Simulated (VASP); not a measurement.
Zr3O, 16 atoms in the cell. The structure is hexagonal, space group P6_322 (No. 182). The conventional cell has a = 5.584 Å, b = 5.584 Å, c = 5.156 Å, α = 90.00°, β = 90.00°, γ = 120.00°. Zr (site symmetry 2) has 2 O at 2.25 Å within 3.0 Å. Zr (site symmetry 2) has 2 O at 2.25 Å within 3.0 Å. Within 3.0 Å of O (site symmetry 32) lie 6 Zr at 2.25 Å. 

| Property | Result |
| --- | --- |
| Program | VASP 6.6.1 |
| Task | single point |
| Functional | PBEsol |
| Potentials or basis | VASP PAW PBE potentials, release 64 (Zr_sv, O) |
| Cutoff | 600 eV |
| k mesh | 8 × 8 × 8 |
| Occupations | gaussian, width 0.1 eV |
| Spin | no spin polarisation |
| Dipole correction | no |
| Further INCAR settings | ALGO = Normal; EDIFF = 1e-06; NBANDS = 98 |

Potentials or basis: VASP PAW PBE potentials, release 64 (Zr_sv, O).

Launch:

```bash
$ cat potpaw_PBE.64/Zr_sv/POTCAR potpaw_PBE.64/O/POTCAR > POTCAR
$ mpirun -np 4 vasp_std > vasp.out
```

Hardware: 4 MPI ranks on Intel(R) Xeon(R) 6975P-C (Granite Rapids), on a shared host.

Task: Estimate the wall time of this run.

Result: Wall time 11 min on 4 MPI ranks on Intel(R) Xeon(R) 6975P-C (Granite Rapids), on a shared host, peak memory 1.9 GiB a rank. Counts: scf iterations 13, k points 95.
